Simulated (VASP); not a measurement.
Wanted: the native input for a VASP 6.6.1 run.

```yaml
Task: relaxation of cell and atoms
Functional: PBE
Potentials_or_basis: VASP PAW PBE potentials, release 64 (Sb, Bi_d, S)
Cutoff: 500 eV
k_mesh: 3 × 3 × 3
Occupations: gaussian, width 0.15 eV
Spin: no spin polarisation
Dipole_correction: no
Further_INCAR_settings: ALGO = Normal; EDIFF = 1e-07; IBRION = 2; EDIFFG = -0.08; NSW = 36; ISIF = 3
```

The structure of BiSbS4 lies in POSCAR:

```
BiSbS4
1.0
    0.0000000000      4.2085904200      4.2085904200
    4.2085904200      0.0000000000      4.2085904200
    4.2085904200      4.2085904200      0.0000000000
Sb Bi S
1 1 4
Direct
    0.2500000000      0.2500000000      0.2500000000
    0.5000000000      0.5000000000      0.5000000000
    0.9245220700      0.9245220700      0.9245220700
    0.9245220700      0.9245220700      0.2264337800
    0.9245220700      0.2264337800      0.9245220700
    0.2264337800      0.9245220700      0.9245220700
```

The cell was generated, and may not be a known phase.

The input as run:

INCAR

```
  ALGO = Normal
  EDIFF = 1E-7
  EDIFFG = -0.08
  ENCUT = 500
  GGA = PE
  GGA_COMPAT = False
  IBRION = 2
  ISIF = 3
  ISMEAR = 0
  LASPH = True
  LCHARG = False
  LREAL = False
  LWAVE = False
  NELM = 120
  NELMIN = 4
  NSW = 36
  PREC = Accurate
  SIGMA = 0.15
```

KPOINTS

```
k-points
0
Gamma
  3 3 3
```

Potentials or basis: VASP PAW PBE potentials, release 64 (Sb, Bi_d, S).

Launch:

```bash
$ cat potpaw_PBE.64/Sb/POTCAR potpaw_PBE.64/Bi_d/POTCAR potpaw_PBE.64/S/POTCAR > POTCAR
$ mpirun -np 1 vasp_std > vasp.out
```

Results of the run:

```
Relaxed volume                        : 19.54 Å³/atom
Relaxed cell                          : a = 5.494 Å, b = 5.494 Å, c = 5.494 Å, α = 60.00°, β = 60.00°, γ = 60.00°
Space group after relaxing (to 0.1 Å) : F-43m (No. 216)
Energy gained by relaxing             : 2083.7 meV/atom
Ionic steps                           : 21
Pressure after relaxing               : 0.5 GPa
Largest force after relaxing          : 0.019 eV/Å
Band gap on the k mesh                : zero (bands 22 and 23 overlap by 1.20 eV)
```

Caveat: the k points lie up to 0.47 Å⁻¹ apart in the final cell, too coarse for converged energies and pressures of a metal; the volume moved by over 15 % at a fixed basis, so the end points are rough; spin-orbit coupling is left out, which moves the levels of the heavy elements.

Wall time 14 min on 1 thread of Intel Xeon 8481C, with other jobs on the host, peak memory 0.35 GiB.
